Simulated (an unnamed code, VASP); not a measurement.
## TaS2 in VASP and in the unnamed code

```xyz
3
Lattice="3.2594 0.0000 0.0000 -1.6297 2.8227 0.0000 0.0000 0.0000 21.3200" Properties=species:S:1:pos:R:3 pbc="T T T"
S     1.6297    0.9409    7.5756
S     1.6297    0.9409   10.7434
Ta    0.0000    1.8818    9.1610
```

Alike in both runs: task single point; functional PBE; k mesh 12 × 12 × 1; occupations gaussian, width 0.04 eV; no spin polarisation.

|  | VASP | unnamed code |
| --- | --- | --- |
| version | VASP 6.6.1 | unnamed code |
| potentials or method | VASP PAW PBE potentials, release 64 (S, Ta_pv), cutoff 400 eV | scalar-relativistic, plane waves, PAW |
| valence electrons in the cell | 23 | 25 |

```csv
,VASP,unnamed code,unnamed code less VASP
gap on the k mesh at the Fermi level (eV),none,none,-
rms of the force components (eV/Å),0.050,0.047,-0.0032
```

A gap of «none» marks a metal or a gap that the smearing closes. With one functional, cell and mesh, what is left measures potentials, basis and numerics. VASP's potentials hold 23 valence electrons a cell and the unnamed code's 25, so a difference there can come from the potentials and not from the codes. The unnamed code's warnings: xc potential rough in thin density.

Spin-orbit coupling is off throughout.

How long it took:

|  | VASP | unnamed code |
| --- | --- | --- |
| wall time | not given | 3.4 s |
| run on | 1 core | 2 threads |
| processor | Intel Xeon Platinum 8375C (Ice Lake) | AMD EPYC 7R43 (Zen 3) |
| launch command | `mpirun -np 1 vasp_std > vasp.out` | `dft run input.yaml --threads 2 --pin off --max-ram 5120MiB --backend cpu --events-out ev --progress --plain --runs-dir out` |

Each time is that of a single run on a host shared with other jobs, which can slow it. A time includes anything else that the run computed. The unnamed code was a development build.
